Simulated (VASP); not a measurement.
# C (R-3m) in VASP: single point with r2SCAN

Aim: the single point of C with r2SCAN.

Everything below comes from runs of VASP 6.6.1. Logs are shortened: lines on timing, memory, paths and dates and some standing lists are left out, and cuts for length are marked.

## 1. The cell of the first run

Symmetry: R-3m, No. 166, trigonal system. The conventional cell has a = 2.517 Å, b = 2.517 Å, c = 6.136 Å, α = 90.00°, β = 90.00°, γ = 120.00°. Within 2.0 Å of C (site symmetry 3m) lie 4 C at 1.53 to 1.54 Å.

## 2. Single point, r2SCAN (strain along [111] -0.5%)

File POSCAR:

```
C
1.0
   -0.0059337471      1.7741903940      1.7741903940
    1.7741903940     -0.0059337471      1.7741903940
    1.7741903940      1.7741903940     -0.0059337471
C
2
Direct
   -0.0000169120     -0.0000169120     -0.0000169120
    0.2500169120      0.2500169120      0.2500169120
```

File INCAR.step1:

```
SYSTEM = C
PREC = Accurate ; ENCUT = 1430
ISMEAR = 0 ; SIGMA = 0.01
LREAL = .False. ; LASPH = .True.
NELM = 120 ; NBANDS = 11
GGA = PE ; ALGO = Normal
EDIFF = 1E-5 ; LWAVE = .True.
LCHARG = .False. ; GGA_COMPAT = .False.
```

File INCAR.step2:

```
SYSTEM = C
PREC = Accurate ; ENCUT = 1430
EDIFF = 1E-6 ; ISMEAR = 0
SIGMA = 0.01 ; LREAL = .False.
LASPH = .True. ; NELM = 120
ALGO = Normal ; ISIF = 2
LWAVE = .False. ; LCHARG = .True.
METAGGA = R2SCAN ; LMIXTAU = .True.
LELF = .True. ; LVHAR = .True.
NBANDS = 11 ; ISTART = 1
GGA_COMPAT = .False.
```

File KPOINTS:

```
Automatic mesh
0
Gamma
  12 12 12
  0 0 0
```

Potentials or basis: VASP PAW PBE potentials, release 64 (C_h).

The run is started by

```sh
cat potpaw_PBE.64/C_h/POTCAR > POTCAR
cp INCAR.step1 INCAR
mpirun -np 1 vasp_std > vasp.out
cp INCAR.step2 INCAR
mpirun -np 1 vasp_std > vasp.out
```

OUTCAR:

```text
SYSTEM = C
   PREC = Accurate
   ENCUT = 1430
   EDIFF = 1E-6
   ISMEAR = 0
   LREAL = .False.
   LASPH = .True.
   NELM = 120
   ISIF = 2
   METAGGA = R2SCAN
   ISTART = 1

 ion  position               nearest neighbor table
   1  1.000  1.000  1.000-
   2  0.250  0.250  0.250-

  LATTYP: Found a trigonal (rhomboedric) cell.
 ALAT       =     2.5090911338
 COS(alpha) =     0.4966527407

  Lattice vectors:

 A1 = (  -0.0059337471,   1.7741903940,   1.7741903940)
 A2 = (   1.7741903940,  -0.0059337471,   1.7741903940)
 A3 = (   1.7741903940,   1.7741903940,  -0.0059337471)

Analysis of symmetry for initial positions (statically):
=====================================================================
 Subroutine PRICEL returns:
 Original cell was already a primitive cell.

 Routine SETGRP: Setting up the symmetry group for a
 trigonal (rhombohedral) supercell.

 Subroutine GETGRP returns: Found 12 space group operations
 (whereof  6 operations were pure point group operations)
 out of a pool of 12 trial point group operations.

The static configuration has the point symmetry C_3v.
 The point group associated with its full space group is D_3d.

Analysis of symmetry for dynamics (positions and initial velocities):
=====================================================================
 Subroutine PRICEL returns:
 Original cell was already a primitive cell.

 Routine SETGRP: Setting up the symmetry group for a
 trigonal (rhombohedral) supercell.

 Subroutine GETGRP returns: Found 12 space group operations
 (whereof  6 operations were pure point group operations)
 out of a pool of 12 trial point group operations.

The dynamic configuration has the point symmetry C_3v.
 The point group associated with its full space group is D_3d.

 Subroutine INISYM returns: Found 12 space group operations
 (whereof  6 operations are pure point group operations),
 and found     1 'primitive' translations

----------------------------------------------------------------------------------------

                                     Primitive cell

  volume of cell :      11.2255

  direct lattice vectors                    reciprocal lattice vectors
    -0.005933747  1.774190394  1.774190394    -0.280408803  0.281349772  0.281349772
     1.774190394 -0.005933747  1.774190394     0.281349772 -0.280408803  0.281349772
     1.774190394  1.774190394 -0.005933747     0.281349772  0.281349772 -0.280408803

  length of vectors
     2.509091134  2.509091134  2.509091134     0.486769437  0.486769437  0.486769437
[... 83 lines left out ...]
   EDIFFG = 0.1E-04   stopping-criterion for IOM
   NSW    =      0    number of steps for IOM
   IBRION =     -1    ionic relax: 0-MD 1-quasi-New 2-CG
   NFREE  =      0    steps in history (QN), initial steepest desc. (CG)
   ISIF   =      2    stress and relaxation
   ISYM   =      2    0-nonsym 1-usesym 2-fastsym
   POTIM  = 0.5000    time-step for ionic-motion
   TEBEG  =    0.0;   TEEND  =   0.0 temperature during run
   PSTRESS=    0.0 pullay stress
   NELECT =       8.0000    total number of electrons
   NUPDOWN=      -1.0000    fix difference up-down
   EMIN   =  10.00;   EMAX   =-10.00  energy-range for DOS
   EFERMI =   0.00;   METHOD = LEGACY
   ISMEAR =     0;   SIGMA  =   0.01  broadening in eV -4-tet -1-fermi 0-gaus
   EFERMI_NEDOS =   21; number of points for ismear=-14 and -15
   IALGO  =     38    algorithm
   IMIX   =      4    mixing-type and parameters
     AMIX     =   0.40;   BMIX     =  1.00
     AMIX_MAG =   1.60;   BMIX_MAG =  1.00
  volume/ion in A,a.u.               =       5.61        37.88
  Fermi-wavevector in a.u.,A,eV,Ry     =   1.462301  2.763349 29.093676  2.138325
  Thomas-Fermi vector in A             =   2.578531
   LORBIT       =      0    0 simple, 1 ext, 2 COOP (PROOUT), +10 PAW based schemes
   METAGGA = R2SCAN    functional components
   LHFCALC =     F    Hartree Fock is set to
   AEXX    =    0.0000 exact exchange contribution
   IVDW    =     0    specifies the selected vdW correction
   LEPSILON=     F    determine dielectric tensor
   LRPA    =     F    only Hartree local field effects (RPA)
 non-spin polarized calculation
 Gauss-broadening in eV      SIGMA  =   0.01
  energy-cutoff  :     1430.00
  volume of cell :       11.23
 maximum number of plane-waves:      1399
   NGX = 15   NGY = 15   NGZ = 15

 number of electron       8.0000000 magnetization

 Free energy of the ion-electron system (eV)
  ---------------------------------------------------
  ext. energy  EPLUGINS =         0.00000000
  ---------------------------------------------------
  free energy    TOTEN  =       -19.72165455 eV

  energy without entropy =      -19.72165455  energy(sigma->0) =      -19.72165455

 E-fermi :  11.2350     XC(G=0): -14.3273

 val. band max:       11.0765378091   @ k =   0.0000   0.0000   0.0000
 cond. band min:      15.4713916158   @ k =   0.3333   0.3333  -0.0000
 fundamental gap:      4.3948538067
 Fermi energy:        11.2350301396

 k-point     1 :       0.0000    0.0000    0.0000
  band No.  band energies     occupation
      1     -11.7413      2.00000
      2      11.0709      2.00000
      3      11.0709      2.00000
      4      11.0765      2.00000
      5      16.9307      0.00000
      6      16.9307      0.00000
      7      17.0818      0.00000
      8      25.1803      0.00000
      9      31.6182      0.00000
     10      38.5415      0.00000
     11      38.5415      0.00000
[... 309 lines left out ...]
 k-point    24 :      -0.4167    0.1667    0.0000
  band No.  band energies     occupation
      1      -5.3162      2.00000
      2      -2.2000      2.00000
      3       5.2353      2.00000
      4       7.2596      2.00000
      5      19.0938      0.00000
      6      21.9682      0.00000
      7      22.9720      0.00000
      8      27.5944      0.00000
      9      31.7336      0.00000
     10      36.4970      0.00000
     11      37.2743      0.00000

 [... further k-points ...]
[... 5 lines left out ...]
  --------------------------------------------------------------------------------------
  -------------------------------------------------------------------------------------
  Total        0.1171243      0.1171243      0.1171243      0.1396810      0.1396810      0.1396810
  in kB       16.7168234     16.7168234     16.7168234     19.9362742     19.9362742     19.9362742
  external PRESSURE =      16.7168234 kB  Pullay stress =       0.0000000 kB

 VOLUME and BASIS-vectors are now :
 -----------------------------------------------------------------------------
  energy-cutoff  :     1430.00
  volume of cell :       11.23
      direct lattice vectors                 reciprocal lattice vectors
    -0.005933747  1.774190394  1.774190394    -0.280408803  0.281349772  0.281349772
     1.774190394 -0.005933747  1.774190394     0.281349772 -0.280408803  0.281349772
     1.774190394  1.774190394 -0.005933747     0.281349772  0.281349772 -0.280408803

 POSITION                                       TOTAL-FORCE (eV/Angst)
 -----------------------------------------------------------------------------------
      3.54239      3.54239      3.54239        -0.003934     -0.003934     -0.003934
      0.88567      0.88567      0.88567         0.003934      0.003934      0.003934
 -----------------------------------------------------------------------------------
    total drift:                                0.000000      0.000000      0.000000

  FREE ENERGIE OF THE ION-ELECTRON SYSTEM (eV)
  ---------------------------------------------------
  free  energy   TOTEN  =       -19.7216545514 eV

  energy  without entropy=      -19.7216545514  energy(sigma->0) =      -19.72165455
```

OUTCAR.step1:

```text
SYSTEM = C
   PREC = Accurate
   ENCUT = 1430
   ISMEAR = 0
   LREAL = .False.
[... 561 lines left out ...]
      3.54239      3.54239      3.54239        -0.007850     -0.007850     -0.007850
      0.88567      0.88567      0.88567         0.007850      0.007850      0.007850
 -----------------------------------------------------------------------------------
    total drift:                                0.000000      0.000000      0.000000

  FREE ENERGIE OF THE ION-ELECTRON SYSTEM (eV)
  ---------------------------------------------------
  free  energy   TOTEN  =       -18.2115479086 eV

  energy  without entropy=      -18.2115479086  energy(sigma->0) =      -18.21154791
```

It took 5.8 min on 1 thread of AMD EPYC 7R43 (Zen 3), shared host; peak memory 0.19 GiB.

What came out:

* Free energy: -19.7217 eV
* Pressure: 1.7 GPa
* Largest force: 0.007 eV/Å
* Band gap on the k mesh: 4.39 eV (least direct gap 5.85 eV)

Forces on the atoms (eV/Å):
```
C   -0.004 -0.004 -0.004
C    0.004  0.004  0.004
```

Stress tensor (GPa, compression positive):
```
1.67 1.99 1.99
1.99 1.67 1.99
1.99 1.99 1.67
```

Levels at points of the mesh, in eV from the valence-band top:
```tsv
k point	band 2	band 3	band 4	band 5	band 6	band 7
(0.00, 0.00, 0.00)	-0.01	-0.01	0.00	5.85	5.85	6.01
(0.50, 0.00, 0.00)	-14.14	-2.99	-2.98	8.91	9.00	9.35
(0.50, 0.50, 0.00)	-13.63	-6.75	-6.67	4.98	5.11	18.07
(0.50, 0.50, 0.50)	-14.15	-3.05	-3.05	8.92	8.92	9.18
```

Caveat: the cell differs from its parent crystal (strain along [111] -0.5%); the PAW data sets were made with another functional, which shifts forces and pressure a little. A k mesh can miss the band edges.
